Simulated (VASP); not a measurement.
Here is a VASP 6.6.1 calculation.

INCAR

```
SYSTEM = Na
ALGO = Normal
EDIFF = 1E-6
ENCUT = 500
GGA_COMPAT = .FALSE.
ISIF = 2
ISMEAR = -1
LASPH = .TRUE.
LCHARG = .TRUE.
LELF = .TRUE.
LREAL = .FALSE.
LVHAR = .TRUE.
LWAVE = .FALSE.
NBANDS = 10
NELM = 120
PREC = Accurate
SIGMA = 0.1
```

Contents of KPOINTS:

```
k-points
0
G
  11 11 11
  0 0 0
```

File POSCAR:

```
Na
1.0
   -2.0287155330      2.0287155330      2.0287155330
    2.0287155330     -2.0287155330      2.0287155330
    2.0287155330      2.0287155330     -2.0287155330
Na
1
Direct
    0.0000000000      0.0000000000      0.0000000000
```

Potentials or basis: VASP PAW LDA potentials, release 64 (Na_pv).

Launch:

```bash
$ cat potpaw_LDA.64/Na_pv/POTCAR > POTCAR
$ mpirun -np 1 vasp_std > vasp.out
```

Question: What does it give for the band gap on the k mesh?

Answer: Zero (an odd number of electrons rules out a gap without spin polarisation).

Question: Predict the pressure.

Answer: -0.1 GPa.

Cost: the LDA single point behind this took 20 s of wall time on one MPI rank of Intel Xeon 8481C. The host was shared with other jobs.
